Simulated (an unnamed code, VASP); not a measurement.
One calculation of Yb2Ti, two programs

File INCAR:

```
SYSTEM = Yb2Ti
PREC = Accurate
ENCUT = 520
EDIFF = 1E-7
ISMEAR = 0
SIGMA = 0.1
LREAL = .FALSE.
LASPH = .TRUE.
NELM = 60
ALGO = Normal
ISIF = 2
LWAVE = .FALSE.
LCHARG = .FALSE.
GGA = PE
NBANDS = 37
```

Contents of KPOINTS:

```
regular mesh
0
G
  6 6 6
  0 0 0
```

File POSCAR:

```
Yb2Ti
1.0
   -2.3558219800      2.3558219800      2.6412847000
    2.3558219800     -2.3558219800      2.6412847000
    2.3558219800      2.3558219800     -2.6412847000
Yb Ti
2 1
Direct
    0.5000000000      0.0000000000      0.5000000000
    0.0000000000      0.5000000000      0.5000000000
    0.0000000000      0.0000000000      0.0000000000
```

Input for the unnamed code:

```yaml
crystal:
  lattice:
    - [-2.35582198, 2.35582198, 2.6412847]
    - [2.35582198, -2.35582198, 2.6412847]
    - [2.35582198, 2.35582198, -2.6412847]
  atoms:
    - { symbol: Yb, position: [0.5, 0.0, 0.5] }
    - { symbol: Yb, position: [0.0, 0.5, 0.5] }
    - { symbol: Ti, position: [0.0, 0.0, 0.0] }
basis:
  ecutwfc: 420
kpoints:
  mp_grid: { grid: [6, 6, 6] }
hamiltonian:
  xc: pbe
scf:
  occupations: { method: gaussian, width: 0.1 }
  lower_state_search: "off"
output:
  forces: true
  stress: true
  eigenvalues: true
```

Alike in both runs: task single point; functional PBE; k mesh 6 × 6 × 6; occupations gaussian, width 0.1 eV; no spin polarisation.

|  | VASP | unnamed code |
| --- | --- | --- |
| version | VASP 6.6.1 | unnamed code |
| potentials or method | VASP PAW PBE potentials, release 64 (Yb, Ti_sv) | scalar-relativistic, plane waves, PAW |
| plane-wave cutoff (eV) | 520 | 420 |
| valence electrons in the cell | 60 | 60 |

```tsv
	VASP	unnamed code	unnamed code less VASP
gap on the k mesh at the Fermi level (eV)	none	none	-
pressure (GPa)	26.2	25.6	-0.60
traceless stress, the component that is largest in VASP (GPa)	-4.92	-4.54	+0.373
```

A gap of «none» marks a metal or a gap that the smearing closes.

Spin-orbit coupling is off throughout.

Run times:

|  | unnamed code | VASP |
| --- | --- | --- |
| wall time | 4.1 s | not given |
| run on | 1 thread | 1 core |
| processor | Intel Xeon Platinum 8259CL (Skylake/Cascade Lake) | Intel Xeon Platinum 8375C (Ice Lake) |
| launch command | `dft run input.yaml --threads 1 --pin off --max-ram 2560MiB --backend cpu --events-out ev --progress --plain --runs-dir out` | `mpirun -np 1 vasp_std > vasp.out` |

Each run was timed once on a host shared with other jobs, which can slow it. A run may also have computed things that aren't shown. The unnamed code was a development build. These times show the scale of the cost.
